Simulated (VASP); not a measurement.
# HgTe (P3_121) in VASP: single point with PBE+D3(BJ)

Aim: the single point of HgTe with PBE+D3(BJ).

All numbers are computed with VASP 6.6.1; they aren't measurements. Logs are shortened: lines on timing, memory, paths and dates and some standing lists are left out, and cuts for length are marked.

### 1 The cell of the first run

Symmetry: P3_121, No. 152, trigonal system. Conventional cell: a = 4.523 Å, b = 4.523 Å, c = 10.253 Å, α = 90.00°, β = 90.00°, γ = 120.00°. Within 3.6 Å of Hg (site symmetry 2) lie 6 Te at 2.75 to 3.59 Å. Te (site symmetry 2) has 6 Hg at 2.75 to 3.59 Å within 3.6 Å.

### 2 Single point, PBE+D3(BJ)

Contents of POSCAR:

```
HgTe
1.0
    4.5233860690      0.0000000000      0.0000000000
   -2.2616930345      3.9173672468      0.0000000000
    0.0000000000      0.0000000000     10.2529969844
Hg Te
3 3
Direct
    0.3486036533      0.3486036533      0.0000000000
    0.0000000000      0.6513963467      0.6666666667
    0.6513963467      0.0000000000      0.3333333333
    0.4563114311      0.4563114311      0.5000000000
    0.0000000000      0.5436885689      0.1666666667
    0.5436885689      0.0000000000      0.8333333333
```

Contents of INCAR.step1:

```
PREC = Accurate
ENCUT = 520
EDIFF = 1E-6
ISMEAR = 0
SIGMA = 0.02
LREAL = False
LASPH = True
NELM = 60
ALGO = Normal
ISIF = 2
LWAVE = False
LCHARG = True
GGA = PE
IVDW = 12
NBANDS = 36
LUSENCCL = False
```

Contents of KPOINTS.step1:

```
regular mesh
0
Gamma
  12 12 4
```

Contents of INCAR.step2:

```
PREC = Accurate
ENCUT = 520
EDIFF = 1E-6
ISMEAR = -5
SIGMA = 0.02
LREAL = False
LASPH = True
NELM = 60
ALGO = Normal
ISIF = 2
LWAVE = False
LCHARG = False
GGA = PE
IVDW = 12
LORBIT = 11
NBANDS = 36
NEDOS = 2001
ICHARG = 11
LUSENCCL = False
```

Contents of KPOINTS.step2:

```
regular mesh
0
Gamma
  18 18 6
```

Potentials or basis: VASP PAW PBE potentials, release 64 (Hg, Te).

Launch:

```sh
$ cat potpaw_PBE.64/Hg/POTCAR potpaw_PBE.64/Te/POTCAR > POTCAR
$ cp INCAR.step1 INCAR
$ cp KPOINTS.step1 KPOINTS
$ mpirun -np 1 vasp_std > vasp.out
$ cp INCAR.step2 INCAR
$ cp KPOINTS.step2 KPOINTS
$ mpirun -np 1 vasp_std > vasp.out
```

OUTCAR:

```text
PREC = Accurate
   ENCUT = 520
   EDIFF = 1E-6
   ISMEAR = -5
   LREAL = False
   LASPH = True
   NELM = 60
   ISIF = 2
   GGA = PE
   IVDW = 12
   LORBIT = 11
   ICHARG = 11
 IVDW          = 12

 ion  position               nearest neighbor table
   1  0.349  0.349  0.000-   6 2.75   5 2.75   6 3.13   5 3.13   5 3.59   6 3.59
   2  0.000  0.651  0.667-   6 2.75   4 2.75   6 3.13   4 3.13   6 3.59   4 3.59
   3  0.651  0.000  0.333-   5 2.75   4 2.75   5 3.13   4 3.13   5 3.59   4 3.59
   4  0.456  0.456  0.500-   3 2.75   2 2.75   3 3.13   2 3.13   2 3.59   3 3.59
   5  0.000  0.544  0.167-   3 2.75   1 2.75   3 3.13   1 3.13   3 3.59   1 3.59
   6  0.544  0.000  0.833-   2 2.75   1 2.75   2 3.13   1 3.13   2 3.59   1 3.59

  LATTYP: Found a hexagonal cell.
 ALAT       =     4.5233860690
 C/A-ratio  =     2.2666641379

  Lattice vectors:

 A1 = (   4.5233860690,   0.0000000000,   0.0000000000)
 A2 = (  -2.2616930345,   3.9173672468,   0.0000000000)
 A3 = (   0.0000000000,   0.0000000000,  10.2529969844)

Analysis of symmetry for initial positions (statically):
=====================================================================
 Subroutine PRICEL returns:
 Original cell was already a primitive cell.

 Routine SETGRP: Setting up the symmetry group for a
 hexagonal supercell.

 Subroutine GETGRP returns: Found  6 space group operations
 (whereof  2 operations were pure point group operations)
 out of a pool of 24 trial point group operations.

The static configuration has the point symmetry C_2 .
 The point group associated with its full space group is D_3 .

Analysis of symmetry for dynamics (positions and initial velocities):
=====================================================================
 Subroutine PRICEL returns:
 Original cell was already a primitive cell.

 Routine SETGRP: Setting up the symmetry group for a
 hexagonal supercell.

 Subroutine GETGRP returns: Found  6 space group operations
 (whereof  2 operations were pure point group operations)
 out of a pool of 24 trial point group operations.

The dynamic configuration has the point symmetry C_2 .
 The point group associated with its full space group is D_3 .

 Subroutine INISYM returns: Found  6 space group operations
 (whereof  2 operations are pure point group operations),
 and found     1 'primitive' translations

----------------------------------------------------------------------------------------

                                     Primitive cell

  volume of cell :     181.6807

  direct lattice vectors                    reciprocal lattice vectors
     4.523386069  0.000000000  0.000000000     0.221073325  0.127636744 -0.000000000
    -2.261693034  3.917367247  0.000000000     0.000000000  0.255273488  0.000000000
     0.000000000  0.000000000 10.252996984     0.000000000 -0.000000000  0.097532458

  length of vectors
     4.523386069  4.523386069 10.252996984     0.255273488  0.255273488  0.097532458

  position of ions in fractional coordinates (direct lattice)
     0.348603653  0.348603653  0.000000000
     0.000000000  0.651396347  0.666666667
     0.651396347  0.000000000  0.333333333
     0.456311431  0.456311431  0.500000000
     0.000000000  0.543688569  0.166666667
     0.543688569  0.000000000  0.833333333

  ion indices of the primitive-cell ions
   primitive index   ion index
                 1           1
                 2           2
                 3           3
                 4           4
                 5           5
                 6           6

----------------------------------------------------------------------------------------

 KPOINTS: regular mesh

Automatic generation of k-mesh.
 Grid dimensions read from file:
 generate k-points for:   18   18    6

 Generating k-lattice:

  Cartesian coordinates                     Fractional coordinates (reciprocal lattice)
     0.012281851  0.007090930 -0.000000000     0.055555556 -0.000000000  0.000000000
     0.000000000  0.014181860  0.000000000     0.000000000  0.055555556  0.000000000
     0.000000000 -0.000000000  0.016255410     0.000000000  0.000000000  0.166666667

  Length of vectors
     0.014181860  0.014181860  0.016255410

  Shift w.r.t. Gamma in fractional coordinates (k-lattice)
     0.000000000  0.000000000  0.000000000

 TETIRR: Found   2825 inequivalent tetrahedra from    11664

 Subroutine IBZKPT returns following result:
 ===========================================

 Found    202 irreducible k-points:

 Following reciprocal coordinates:
            Coordinates               Weight
  0.000000  0.000000  0.000000      1.000000
  0.055556  0.000000  0.000000      6.000000
  0.111111  0.000000  0.000000      6.000000
  0.166667  0.000000  0.000000      6.000000
  0.222222  0.000000  0.000000      6.000000
  0.277778  0.000000  0.000000      6.000000
[... 16 lines left out ...]
  0.333333  0.111111  0.000000     12.000000
  0.388889  0.111111  0.000000     12.000000
 [... further k-points ...]
   k-points           NKPTS =    202   k-points in BZ     NKDIM =    202   number of bands    NBANDS=     36
   number of dos      NEDOS =   2001   number of ions     NIONS =      6
   total plane-waves  NPLWV = 103680
   dimension x,y,z NGX =    36 NGY =   36 NGZ =   80
   dimension x,y,z NGXF=    72 NGYF=   72 NGZF=  160
   ions per type =               3   3
   NGX,Y,Z   is equivalent  to a cutoff of  13.23, 13.23, 12.97 a.u.
   NGXF,Y,Z  is equivalent  to a cutoff of  26.46, 26.46, 25.94 a.u.
 SYSTEM =  unknown system
   PREC   = accura    normal or accurate (medium, high low for compatibility)
   ISTART =      0    job   : 0-new  1-cont  2-samecut
   ICHARG =     11    charge: 1-file 2-atom 10-const
   ISPIN  =      1    spin polarized calculation?
   LNONCOLLINEAR =      F non collinear calculations
   LSORBIT =      F    spin-orbit coupling
   LASPH  =      T    aspherical Exc in radial PAW
   ENCUT  =  520.0 eV  38.22 Ry    6.18 a.u.   8.41  8.41 19.06*2*pi/ulx,y,z
   NELM   =     60;   NELMIN=  2; NELMDL=  0     # of ELM steps
   EDIFF  = 0.1E-05   stopping-criterion for ELM
   LREAL  =      F    real-space projection
   EDIFFG = 0.1E-04   stopping-criterion for IOM
   NSW    =      0    number of steps for IOM
   IBRION =     -1    ionic relax: 0-MD 1-quasi-New 2-CG
   NFREE  =      0    steps in history (QN), initial steepest desc. (CG)
   ISIF   =      2    stress and relaxation
   ISYM   =      2    0-nonsym 1-usesym 2-fastsym
   POTIM  = 0.5000    time-step for ionic-motion
   TEBEG  =    0.0;   TEEND  =   0.0 temperature during run
   PSTRESS=    0.0 pullay stress
   NELECT =      54.0000    total number of electrons
   NUPDOWN=      -1.0000    fix difference up-down
   EMIN   =  10.00;   EMAX   =-10.00  energy-range for DOS
   EFERMI =   0.00;   METHOD = LEGACY
   ISMEAR =    -5;   SIGMA  =   0.02  broadening in eV -4-tet -1-fermi 0-gaus
   EFERMI_NEDOS =   21; number of points for ismear=-14 and -15
   IALGO  =     38    algorithm
   IMIX   =      4    mixing-type and parameters
     AMIX     =   0.40;   BMIX     =  1.00
     AMIX_MAG =   1.60;   BMIX_MAG =  1.00
  volume/ion in A,a.u.               =      30.28       204.34
  Fermi-wavevector in a.u.,A,eV,Ry     =   1.092538  2.064597 16.240444  1.193639
  Thomas-Fermi vector in A             =   2.228805
   LORBIT       =     11    0 simple, 1 ext, 2 COOP (PROOUT), +10 PAW based schemes
   GGA     = PE    functional components
   LHFCALC =     F    Hartree Fock is set to
   AEXX    =    0.0000 exact exchange contribution
   IVDW    =    12    specifies the selected vdW correction
   LEPSILON=     F    determine dielectric tensor
   LRPA    =     F    only Hartree local field effects (RPA)
 non-spin polarized calculation
 Fermi weights with tetrahedron method with Bloechl corrections
  energy-cutoff  :      520.00
  volume of cell :      181.68
 maximum number of plane-waves:      4937
 NGX is ok and might be reduce to    36

 number of electron      54.0000005 magnetization

 Free energy of the ion-electron system (eV)
  ---------------------------------------------------
  ext. energy  EPLUGINS =         0.00000000
  ---------------------------------------------------
  free energy    TOTEN  =       -10.47565081 eV

  energy without entropy =      -10.47565081  energy(sigma->0) =      -10.47565081

 E-fermi :   3.9714     XC(G=0):  -9.4844

 val. band max:        3.9645889754   @ k =   0.0000   0.0000   0.5000
 cond. band min:       4.3762255940   @ k =   0.0000   0.0000   0.0000
 fundamental gap:      0.4116366185
 Fermi energy:         3.9713865457

 k-point     1 :       0.0000    0.0000    0.0000
  band No.  band energies     occupation
      1      -8.1807      2.00000
      2      -7.2873      2.00000
      3      -7.2871      2.00000
      4      -3.4107      2.00000
      5      -3.4107      2.00000
      6      -3.1927      2.00000
[... 28 lines left out ...]
     35       8.4580      0.00000
     36       9.3261      0.00000

 k-point     2 :       0.0556    0.0000    0.0000
  band No.  band energies     occupation
      1      -8.1626      2.00000
      2      -7.2831      2.00000
      3      -7.2791      2.00000
      4      -3.4166      2.00000
      5      -3.4153      2.00000
      6      -3.1991      2.00000
[... 28 lines left out ...]
     35       8.5913      0.00000
     36       9.5435      0.00000

 k-point     3 :       0.1111    0.0000    0.0000
  band No.  band energies     occupation
      1      -8.1093      2.00000
      2      -7.2719      2.00000
      3      -7.2554      2.00000
      4      -3.4299      2.00000
      5      -3.4227      2.00000
      6      -3.1962      2.00000
[... 28 lines left out ...]
     35       8.8150      0.00000
     36       9.7127      0.00000

 k-point     4 :       0.1667    0.0000    0.0000
  band No.  band energies     occupation
      1      -8.0240      2.00000
      2      -7.2562      2.00000
      3      -7.2183      2.00000
      4      -3.4405      2.00000
      5      -3.4247      2.00000
      6      -3.1852      2.00000
[... 28 lines left out ...]
     35       8.9667      0.00000
     36       9.4126      0.00000

 k-point     5 :       0.2222    0.0000    0.0000
  band No.  band energies     occupation
      1      -7.9125      2.00000
      2      -7.2398      2.00000
      3      -7.1719      2.00000
      4      -3.4423      2.00000
      5      -3.4182      2.00000
      6      -3.1757      2.00000
[... 655 lines left out ...]
 k-point    22 :       0.2778    0.1111    0.0000
  band No.  band energies     occupation
      1      -7.6119      2.00000
      2      -7.2000      2.00000
      3      -7.0805      2.00000
      4      -3.4222      2.00000
      5      -3.3787      2.00000
      6      -3.1423      2.00000
[... 28 lines left out ...]
     35       9.7263      0.00000
     36      10.0642      0.00000

 k-point    23 :       0.3333    0.1111    0.0000
  band No.  band energies     occupation
      1      -7.4892      2.00000
      2      -7.2028      2.00000
      3      -7.0480      2.00000
      4      -3.4057      2.00000
      5      -3.3598      2.00000
      6      -3.1468      2.00000
[... 28 lines left out ...]
     35      10.0585      0.00000
     36      10.3649      0.00000

 k-point    24 :       0.3889    0.1111    0.0000
  band No.  band energies     occupation
      1      -7.3908      2.00000
      2      -7.2184      2.00000
      3      -7.0278      2.00000
      4      -3.3880      2.00000
      5      -3.3473      2.00000
      6      -3.1464      2.00000
[... 28 lines left out ...]
     35      10.2710      0.00000
     36      10.3210      0.00000

 [... further k-points ...]

------------------------ aborting loop because EDIFF is reached ----------------------------------------

 Edisp (eV)   -2.47568

 E8    (eV) :    -1.1358

  FORCE on cell =-STRESS in cart. coord.  units (eV):
  Direction    XX          YY          ZZ          XY          YZ          ZX
  --------------------------------------------------------------------------------------
  -------------------------------------------------------------------------------------
  Total       0.13531     0.13531     0.11283    -0.00000    -0.00000     0.00000
  in kB       1.19326     1.19326     0.99497    -0.00000    -0.00000     0.00000
  external pressure =        1.13 kB  Pullay stress =        0.00 kB

 VOLUME and BASIS-vectors are now :
 -----------------------------------------------------------------------------
  energy-cutoff  :      520.00
  volume of cell :      181.68
      direct lattice vectors                 reciprocal lattice vectors
     4.523386069  0.000000000  0.000000000     0.221073325  0.127636744 -0.000000000
    -2.261693034  3.917367247  0.000000000     0.000000000  0.255273488  0.000000000
     0.000000000  0.000000000 10.252996984     0.000000000 -0.000000000  0.097532458

 POSITION                                       TOTAL-FORCE (eV/Angst)
 -----------------------------------------------------------------------------------
      0.78843      1.36561      0.00000         0.003977      0.006889      0.000000
     -1.47326      2.55176      6.83533         0.003977     -0.006889     -0.000000
      2.94652      0.00000      3.41767        -0.007955      0.000000      0.000000
      1.03204      1.78754      5.12650        -0.012924     -0.022385      0.000000
     -1.22966      2.12983      1.70883        -0.012924      0.022385     -0.000000
      2.45931      0.00000      8.54416         0.025849      0.000000      0.000000
 -----------------------------------------------------------------------------------
    total drift:                                0.000053      0.000091      0.000000

  FREE ENERGIE OF THE ION-ELECTRON SYSTEM (eV)
  ---------------------------------------------------
  free  energy   TOTEN  =       -12.9513262566 eV

  energy  without entropy=      -12.9513262566  energy(sigma->0) =      -12.95132626

 total charge

# of ion       s       p       d       tot
------------------------------------------
    1        0.790   0.336   9.346  10.471
    2        0.790   0.336   9.346  10.471
    3        0.790   0.336   9.346  10.471
    4        1.391   1.929   0.031   3.351
    5        1.391   1.929   0.031   3.351
    6        1.391   1.929   0.031   3.351
--------------------------------------------------
tot          6.544   6.794  28.131  41.469
```

Wall time 14 min (1 × NVIDIA H100 80GB with 1 thread of Intel Xeon Platinum 8481C at 2.70GHz (Sapphire Rapids), shared host); peak memory 2 GiB.

Results:

```yaml
Valence_electrons_inside_the_program's_atomic_spheres: Hg 10.47; Te 3.35
Dispersion_energy_per_atom: -0.413 eV
```

Caveat: spin-orbit coupling is left out, which moves the levels of the heavy elements.
